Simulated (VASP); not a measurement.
Set up this calculation in VASP 6.6.1, as the native input.

* Task: single point
* Functional: PBE
* Dispersion: D3(BJ)
* Potentials or basis: VASP PAW PBE potentials, release 64 (Mo_sv, S)
* Cutoff: 400 eV
* k mesh: 9 × 9 × 1
* Occupations: gaussian, width 0.05 eV
* Spin: no spin polarisation
* Dipole correction: yes
* Further INCAR settings: ALGO = Normal; EDIFF = 1e-06; NBANDS = 35; NELMDL = -8

The structure of MoS2 lies in POSCAR:

```
MoS2
1.0
    3.1540344390      0.0000000000      0.0000000000
   -1.5770172195      2.7314739486      0.0000000000
    0.0000000000      0.0000000000     23.7698274688
Mo S
2 4
Direct
    0.0000000000      0.0000000000      0.2552587677
    1.0000000000      2.0000000000      0.5234522892
    0.3333333333      0.6666666667      0.3212018995
    0.3333333333      0.6666666667      0.1893156358
    0.6666666667      1.3333333333      0.5893954210
    0.6666666667      1.3333333333      0.4575091573
```

This cell differs from its parent crystal: layers slid over each other.

The input as run:

INCAR

```
SYSTEM = MoS2
ALGO = Normal ; DIPOL = 0.5 0.5 0.389
EDIFF = 1E-6 ; ENCUT = 400
GGA = PE ; GGA_COMPAT = .False.
IDIPOL = 3 ; ISIF = 2
ISMEAR = 0 ; IVDW = 12
LASPH = .True. ; LCHARG = .True.
LDIPOL = .True. ; LELF = .True.
LREAL = .False. ; LVACPOTAV = .True.
LVHAR = .True. ; LWAVE = .False.
NBANDS = 35 ; NELM = 120
NELMDL = -8 ; PREC = Accurate
SIGMA = 0.05
```

KPOINTS

```
k-points
0
Gamma
  9 9 1
  0 0 0
```

Potentials or basis: VASP PAW PBE potentials, release 64 (Mo_sv, S).

Launch:

```sh
$ cat potpaw_PBE.64/Mo_sv/POTCAR potpaw_PBE.64/S/POTCAR > POTCAR
$ mpirun -np 1 vasp_std > vasp.out
```

It gave:

```json
{
 "Largest force": "0.055 eV/Å",
 "Band gap on the k mesh": "1.47 eV (least direct gap 1.77 eV)",
 "Dispersion energy per atom": "-0.365 eV"
}
```

Caveat: the cell differs from its parent crystal (layers slid over each other).

Run time: 4.2 min on 1 thread of Intel Xeon 8259CL, on a shared host, peak memory 0.3 GiB.
